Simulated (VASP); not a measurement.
# LiSi16 (a cell with a defect) in VASP: a series of runs, part 2 of 2

VASP 6.6.1.

**4. Single point, PBE, collinear spin, zero start**

The input, INCAR:

```
SYSTEM = LiSi16
PREC = Accurate
ENCUT = 520
EDIFF = 1E-7
ISMEAR = -1
SIGMA = 0.05
LREAL = Auto
LASPH = .TRUE.
NELM = 150
ALGO = Normal
ISIF = 2
LWAVE = .FALSE.
LCHARG = .FALSE.
ISPIN = 2
MAGMOM = 0 0 0 0 0 0 0 0 0 0 0 0 0 0 0 0 0
LORBIT = 11
GGA = PE
NBANDS = 52
```

The input, KPOINTS:

```
Automatic mesh
0
G
  2 2 2
  0 0 0
```

The input, POSCAR:

```
LiSi16
1.0
    0.0000000000      5.4300000000      5.4300000000
    5.4300000000      0.0000000000      5.4300000000
    5.4300000000      5.4300000000      0.0000000000
Si Li
16 1
Direct
   -0.0392265193      0.0089318600      0.0366850829
    0.1337569061      0.1217311234      0.1447329650
    0.0228176796     -0.0153959484      0.5032780847
    0.1103959484      0.1234162063      0.6529742173
    0.0036003683      0.4752209945     -0.0081860037
    0.1364180479      0.6237476980      0.0742449355
    0.0221086556      0.4917403315      0.4740607735
    0.0966942910      0.6468047882      0.6198802947
    0.5147882136      0.0039963168     -0.0235911602
    0.5737661142      0.1223480663      0.1534346225
    0.5067679558     -0.0038397790      0.4990883978
    0.6361602210      0.1375966851      0.6036372007
    0.5220534070      0.5011325967     -0.0031767956
    0.6539318600      0.6423848987      0.1052394107
    0.4727532228      0.4919244936      0.5411694291
    0.6482688766      0.6121546961      0.6236832413
    0.3280110497      0.9466114180      0.8556537753
```

Potentials or basis: VASP PAW PBE potentials, release 64 (Si, Li_sv).

Launch:

```
> cat potpaw_PBE.64/Si/POTCAR potpaw_PBE.64/Li_sv/POTCAR > POTCAR
> mpirun -np 1 vasp_std > vasp.out
```

OUTCAR:

```text
SYSTEM = LiSi16
   PREC = Accurate
   ENCUT = 520
   EDIFF = 1E-7
   ISMEAR = -1
   LREAL = Auto
   LASPH = .TRUE.
   NELM = 150
   ISIF = 2
   ISPIN = 2
   LORBIT = 11
   GGA = PE

 ion  position               nearest neighbor table
   1  0.961  0.009  0.037-  17 2.35   4 2.41  10 2.43   2 2.48   6 2.49
   2  0.134  0.122  0.145-   5 2.24   3 2.25   9 2.41   1 2.48  17 2.57
   3  0.023  0.985  0.503-   8 2.14   2 2.25   4 2.37  12 2.43
   4  0.110  0.123  0.653-  17 2.30   7 2.34   3 2.37   1 2.41  11 2.49
   5  0.004  0.475  0.992-  14 2.22   2 2.24   6 2.30   8 2.35
   6  0.136  0.624  0.074-   5 2.30  13 2.45   1 2.49   7 2.51  17 2.85
   7  0.022  0.492  0.474-   4 2.34  16 2.35   8 2.38   6 2.51
   8  0.097  0.647  0.620-   3 2.14   5 2.35   7 2.38  15 2.38
   9  0.515  0.004  0.976-  10 2.27  14 2.27  12 2.34  17 2.34   2 2.41
  10  0.574  0.122  0.153-  11 2.19   9 2.27  13 2.43   1 2.43
  11  0.507  0.996  0.499-  10 2.19  17 2.29  12 2.36  16 2.41   4 2.49
  12  0.636  0.138  0.604-  15 2.26   9 2.34  11 2.36   3 2.43  17 2.75
  13  0.522  0.501  0.997-  16 2.34  14 2.40  10 2.43   6 2.45  17 2.81
  14  0.654  0.642  0.105-   5 2.22   9 2.27  13 2.40  15 2.75
  15  0.473  0.492  0.541-  12 2.26   8 2.38  16 2.40  14 2.75
  16  0.648  0.612  0.624-  13 2.34   7 2.35  15 2.40  11 2.41
  17  0.328  0.947  0.856-  11 2.29   4 2.30   9 2.34   1 2.35   2 2.57  12 2.75  13 2.81   6 2.85

  LATTYP: Found a face centered cubic cell.
 ALAT       =    10.8600000000

  Lattice vectors:

 A1 = (   0.0000000000,   5.4300000000,   5.4300000000)
 A2 = (   5.4300000000,   0.0000000000,   5.4300000000)
 A3 = (   5.4300000000,   5.4300000000,   0.0000000000)

Analysis of symmetry for initial positions (statically):
=====================================================================
 Subroutine PRICEL returns:
 Original cell was already a primitive cell.

 Routine SETGRP: Setting up the symmetry group for a
 face centered cubic supercell.

 Subroutine GETGRP returns: Found  1 space group operations
 (whereof  1 operations were pure point group operations)
 out of a pool of 48 trial point group operations.

The static configuration has the point symmetry C_1 .

Analysis of symmetry for dynamics (positions and initial velocities):
=====================================================================
 Subroutine PRICEL returns:
 Original cell was already a primitive cell.

 Routine SETGRP: Setting up the symmetry group for a
 face centered cubic supercell.

 Subroutine GETGRP returns: Found  1 space group operations
 (whereof  1 operations were pure point group operations)
 out of a pool of 48 trial point group operations.

The dynamic configuration has the point symmetry C_1 .

Analysis of structural, dynamic, and magnetic symmetry:
=====================================================================
 Subroutine PRICEL returns:
 Original cell was already a primitive cell.

 Routine SETGRP: Setting up the symmetry group for a
 face centered cubic supercell.

 Subroutine GETGRP returns: Found  1 space group operations
 (whereof  1 operations were pure point group operations)
 out of a pool of 48 trial point group operations.

The overall configuration has the point symmetry C_1 .

 Subroutine INISYM returns: Found  1 space group operations
 (whereof  1 operations are pure point group operations),
 and found     1 'primitive' translations

----------------------------------------------------------------------------------------

                                     Primitive cell

[... 121 lines left out ...]
   IMIX   =      4    mixing-type and parameters
     AMIX     =   0.40;   BMIX     =  1.00
     AMIX_MAG =   1.60;   BMIX_MAG =  1.00
  volume/ion in A,a.u.               =      18.84       127.11
  Fermi-wavevector in a.u.,A,eV,Ry     =   0.971904  1.836632 12.852022  0.944597
  Thomas-Fermi vector in A             =   2.102159
   LORBIT       =     11    0 simple, 1 ext, 2 COOP (PROOUT), +10 PAW based schemes
   GGA     = PE    functional components
   LHFCALC =     F    Hartree Fock is set to
   AEXX    =    0.0000 exact exchange contribution
   IVDW    =     0    specifies the selected vdW correction
   LEPSILON=     F    determine dielectric tensor
   LRPA    =     F    only Hartree local field effects (RPA)
 spin polarized calculation
  energy-cutoff  :      520.00
  volume of cell :      320.21
 maximum number of plane-waves:      8646
 NGX is ok and might be reduce to    60

 number of electron      67.0000000 magnetization      -0.0000014

 number of electron      67.0000000 magnetization       0.0000002

 Free energy of the ion-electron system (eV)
  ---------------------------------------------------
  ext. energy  EPLUGINS =         0.00000000
  ---------------------------------------------------
  free energy    TOTEN  =       -84.41663085 eV

  energy without entropy =      -84.37996551  energy(sigma->0) =      -84.39829818

 E-fermi :   6.7052     XC(G=0):  -9.5559

 val. band max:        6.6766439090   @ k =   0.0000   0.0000   0.0000
 cond. band min:       6.7672412236   @ k =   0.5000   0.5000   0.0000
 fundamental gap:      0.0905973146
 Fermi energy:         6.7052350398

 spin component 1

 k-point     1 :       0.0000    0.0000    0.0000
  band No.  band energies     occupation
      1     -40.2577      1.00000
      2      -6.0501      1.00000
      3      -3.9907      1.00000
      4      -3.8018      1.00000
      5      -3.6331      1.00000
      6      -3.4560      1.00000
[... 373 lines left out ...]
     44      10.0036      0.00000
     45      10.1112      0.00000
 Fermi energy:         6.7052350398

 spin component 2

 k-point     1 :       0.0000    0.0000    0.0000
  band No.  band energies     occupation
      1     -40.2577      1.00000
      2      -6.0501      1.00000
      3      -3.9907      1.00000
      4      -3.8018      1.00000
      5      -3.6331      1.00000
      6      -3.4560      1.00000
[... 373 lines left out ...]
     44      10.0036      0.00000
     45      10.1112      0.00000
 [bands above 45 left out]

------------------------ aborting loop because EDIFF is reached ----------------------------------------

  FORCE on cell =-STRESS in cart. coord.  units (eV):
  Direction    XX          YY          ZZ          XY          YZ          ZX
  --------------------------------------------------------------------------------------
  -------------------------------------------------------------------------------------
  Total        7.5223853     10.6445461      6.2874214     -0.8967956     -3.5980923      2.7466064
  in kB       37.6388781     53.2608686     31.4596342     -4.4871911    -18.0033528     13.7428728
  external PRESSURE =      40.7864603 kB  Pullay stress =       0.0000000 kB

 VOLUME and BASIS-vectors are now :
 -----------------------------------------------------------------------------
  energy-cutoff  :      520.00
  volume of cell :      320.21
      direct lattice vectors                 reciprocal lattice vectors
     0.000000000  5.430000000  5.430000000    -0.092081031  0.092081031  0.092081031
     5.430000000  0.000000000  5.430000000     0.092081031 -0.092081031  0.092081031
     5.430000000  5.430000000  0.000000000     0.092081031  0.092081031 -0.092081031

 POSITION                                       TOTAL-FORCE (eV/Angst)
 -----------------------------------------------------------------------------------
      0.24770      5.41620      5.26550        -0.341716     -0.030106     -0.640666
      1.44690      1.51220      1.38730        -1.736607     -0.526576     -0.487092
      8.07920      2.85670      5.47030         2.740691     -0.918683      0.931228
      4.21580      4.14510      1.26960        -0.426174     -0.688085      0.251995
      7.96600      5.40510      2.60000         0.034034     -0.473996      1.373591
      3.79010      1.14390      4.12770         1.642042      1.331795      0.636354
[... 9 lines left out ...]
      6.71060      6.90670      6.84410        -0.039811     -0.548863     -0.276832
      9.78630      6.42730      6.92120        -0.161261      1.062309     -0.548450
 -----------------------------------------------------------------------------------
    total drift:                               -0.001287     -0.000708     -0.000864

  FREE ENERGIE OF THE ION-ELECTRON SYSTEM (eV)
  ---------------------------------------------------
  free  energy   TOTEN  =       -84.4166308516 eV

  energy  without entropy=      -84.3799655104  energy(sigma->0) =      -84.39829818

 total charge

# of ion       s       p       d       tot
------------------------------------------
    1        0.758   0.889   0.000   1.647
    2        0.751   0.957   0.000   1.708
    3        0.749   0.993   0.000   1.743
    4        0.746   0.936   0.000   1.682
    5        0.746   0.997   0.000   1.743
    6        0.750   0.891   0.000   1.641
[... 9 lines left out ...]
   16        0.744   0.922   0.000   1.666
   17        2.038   0.104   0.000   2.142
--------------------------------------------------
tot         14.016  15.199   0.000  29.215

 magnetization (x)

# of ion       s       p       d       tot
------------------------------------------
    1       -0.000  -0.000   0.000  -0.000
    2       -0.000   0.000   0.000   0.000
    3       -0.000  -0.000   0.000  -0.000
    4        0.000  -0.000   0.000  -0.000
    5       -0.000  -0.000   0.000  -0.000
    6        0.000   0.000   0.000   0.000
[... 9 lines left out ...]
   16       -0.000  -0.000   0.000  -0.000
   17        0.000   0.000   0.000   0.000
--------------------------------------------------
tot         -0.000  -0.000   0.000  -0.000
```

Run time: 10 min. Hardware: 1 thread of Intel Xeon Platinum 8375C at 2.90GHz (Ice Lake), shared host; peak memory 0.71 GiB.

Results:

```yaml
Free_energy: -84.4166 eV
Largest_force: 3.578 eV/Å
Net_moment: 0.00 μB per cell
Valence_electrons_inside_the_program's_atomic_spheres: Si 1.65, 1.71, 1.74, 1.68, 1.64, 1.66, 1.73, 1.70, 1.72, 1.69, 1.67 (each value once); Li 2.14
```

Forces on the atoms (eV/Å):
```
Si  -0.342 -0.030 -0.641
Si  -1.737 -0.527 -0.487
Si   2.741 -0.919  0.931
Si  -0.426 -0.688  0.252
Si   0.034 -0.474  1.374
Si   1.642  1.332  0.636
Si  -0.080 -0.721  0.431
Si  -2.484  1.811 -1.831
Si   0.532  0.178  0.114
Si  -0.459 -0.457  2.665
Si   0.341  0.601 -1.219
Si  -0.723  0.445 -0.037
Si   0.114 -0.219 -0.649
Si   1.134  0.240 -2.842
Si  -0.086 -1.085  2.128
Si  -0.040 -0.549 -0.277
Li  -0.161  1.062 -0.548
```

Caveat: the k points lie up to 0.50 Å⁻¹ apart; the cutoff is under 1.25 times the usual one of these potentials, so pressure, stress and relaxed cells hold a basis-set (Pulay) error; no moment was typed at the start, so none could form.

**5. Summary**

| cell | gap on the mesh (eV) | moment (μB) | largest force (eV/Å) |
| --- | --- | --- | --- |
| as given, atomic positions A | none | 0.00 | 1.97 |
| as given, atomic positions B | none | 0.00 | 2.82 |
| as given, atomic positions C | none | 0.00 | 3.58 |

Alike in all rows: task single point; level PBE; potentials or basis VASP PAW PBE potentials, release 64 (Si, Li_sv); spin collinear, zero start; k mesh 2 × 2 × 2; cutoff (eV) 520; smearing fermi-dirac 0.05 eV.

Caveats: all runs use coarse meshes; the cutoff is under 1.25 times the usual one of these potentials, so pressure, stress and relaxed cells hold a basis-set (Pulay) error; no moment was typed at the start, so none could form.

Total energies depend on the potentials used, so only differences within one code and one set of settings carry meaning.

The gap in the log of VASP goes by the Fermi energy; the results here count the filled bands.